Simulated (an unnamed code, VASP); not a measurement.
**One calculation of GaN, two programs**

File INCAR:

```
SYSTEM = GaN
PREC = Accurate
ENCUT = 520
EDIFF = 1E-6
ISMEAR = 0
SIGMA = 0.02
LREAL = .FALSE.
LASPH = .TRUE.
NELM = 100
ALGO = Normal
ISIF = 2
LWAVE = .FALSE.
LCHARG = .TRUE.
GGA = PE
LELF = .TRUE.
LVHAR = .TRUE.
NBANDS = 26
```

File KPOINTS:

```
regular mesh
0
G
  12 12 6
  0 0 0
```

Contents of POSCAR:

```
GaN
1.0
    3.2380206627      0.0000000000      0.0000000000
   -1.6190103314      2.8042081519      0.0000000000
    0.0000000000      0.0000000000      5.2756059166
Ga N
2 2
Direct
    0.6666666667      0.3333333333      0.4991177970
    0.3333333333      0.6666666667      0.9991177970
    0.6666666667      0.3333333333      0.8758822030
    0.3333333333      0.6666666667      0.3758822030
```

Input for the unnamed code:

```yaml
crystal:
  lattice:
    - [3.2380206627, 0.0, 0.0]
    - [-1.6190103314, 2.8042081519, 0.0]
    - [0.0, 0.0, 5.2756059166]
  atoms:
    - { symbol: Ga, position: [0.6666666667, 0.3333333333, 0.499117797] }
    - { symbol: Ga, position: [0.3333333333, 0.6666666667, 0.999117797] }
    - { symbol: "N", position: [0.6666666667, 0.3333333333, 0.875882203] }
    - { symbol: "N", position: [0.3333333333, 0.6666666667, 0.375882203] }
basis:
  ecutwfc: 420
kpoints:
  mp_grid: { grid: [12, 12, 6] }
  band_path: { path: [VBM, CBM], npoints: 2 }
hamiltonian:
  xc: pbe
scf:
  occupations: { method: gaussian, width: 0.02 }
output:
  forces: true
  stress: true
  eigenvalues: true
checkpoint:
  read: start.run
  write: ck
  compress: false
  write_wavefunctions: false
  write_every: 100000
```

Alike in both runs: task single point; functional PBE; k mesh 12 × 12 × 6; occupations gaussian, width 0.02 eV; no spin polarisation.

|  | VASP | unnamed code |
| --- | --- | --- |
| version | VASP 6.6.1 | unnamed code |
| potentials or method | VASP PAW PBE potentials, release 64 (Ga_d, N) | scalar-relativistic, plane waves, PAW |
| plane-wave cutoff (eV) | 520 | 420 |
| valence electrons in the cell | 36 | 36 |

The unnamed code gave:

- gap on the k mesh at the Fermi level (eV): 1.59
- least direct gap on the mesh (eV): 1.59
- pressure (GPa): -3.0

Q: What did VASP give for the same quantities?

A: gap on the k mesh at the Fermi level (eV): 1.59; least direct gap on the mesh (eV): 1.59; pressure (GPa): -2.8.

With one functional, cell and mesh, what is left measures potentials, basis and numerics.

Time and hardware:

|  | unnamed code | VASP |
| --- | --- | --- |
| wall time | 8.1 s | not given |
| run on | 1 thread | 1 core |
| processor | Arm Neoverse V2 | Intel Xeon Platinum 8259CL (Skylake/Cascade Lake) |
| launch command | `dft run input.yaml --threads 1 --pin off --max-ram 2560MiB --backend cpu --events-out ev --progress --plain --runs-dir out` | `mpirun -np 1 vasp_std > vasp.out` |

Each run was timed once on a shared host, so it is rough. A time includes anything else that the run computed. The unnamed code was a development build.
